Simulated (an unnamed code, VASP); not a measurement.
One calculation of BAs, two programs

File INCAR:

```
SYSTEM = BAs
PREC     = Accurate       ! precision mode
ENCUT    = 500            ! plane-wave cutoff, eV
EDIFF    = 1E-6           ! SCF threshold, eV
ISMEAR   = -1             ! smearing method
SIGMA    = 0.1            ! smearing width, eV
LREAL    = .False.        ! projectors in reciprocal space
LASPH    = .True.         ! aspherical terms in the spheres
NELM     = 120            ! most SCF steps
ALGO     = Normal         ! electronic algorithm
ISIF     = 2              ! what is computed and relaxed
LWAVE    = .False.        ! write WAVECAR
LCHARG   = .True.         ! write CHGCAR
GGA      = PE             ! functional
LELF     = .True.         ! ELF
LVHAR    = .True.       
NBANDS   = 11             ! bands
GGA_COMPAT= .False.
```

Contents of KPOINTS:

```
regular mesh
0
Gamma
  5 5 5
  0 0 0
```

POSCAR

```
BAs
1.0
    0.0000000000      2.3885000000      2.3885000000
    2.3885000000      0.0000000000      2.3885000000
    2.3885000000      2.3885000000      0.0000000000
B As
1 1
Direct
   -0.0374311056     -0.0086719425     -0.0146866698
    0.2411510429      0.2513474828      0.2347804584
```

Input for the unnamed code:

```yaml
crystal:
  lattice:
    - [0.0, 2.3885, 2.3885]
    - [2.3885, 0.0, 2.3885]
    - [2.3885, 2.3885, 0.0]
  atoms:
    - { symbol: B, position: [-0.037431105644011864, -0.008671942486708453, -0.014686669792146936] }
    - { symbol: As, position: [0.24115104287152145, 0.2513474827653494, 0.23478045844856127] }
basis:
  ecutwfc: 557.833418042754
kpoints:
  mp_grid:
    grid: [5, 5, 5]
hamiltonian:
  xc: pbe
scf:
  occupations:
    method: fermi_dirac
    width: 0.1
output:
  forces: true
```

Alike in both runs: task single point; functional PBE; k mesh 5 × 5 × 5; occupations fermi-dirac, width 0.1 eV; no spin polarisation.

|  | VASP | unnamed code |
| --- | --- | --- |
| version | VASP 6.6.1 | unnamed code |
| potentials or method | VASP PAW PBE potentials, release 64 (B, As), cutoff 500 eV | plane waves, PAW |
| valence electrons in the cell | 8 | 18 |

```tsv
	VASP	unnamed code	unnamed code less VASP
rms of the force components (eV/Å)	1.016	1.003	-0.0125
```

Atom by atom the forces differ by 0.013 eV/Å (rms over components). VASP's potentials hold 8 valence electrons a cell and the unnamed code's 18, so a difference there can come from the potentials and not from the codes.

The k mesh is coarse, so the values compare programs but aren't converged.
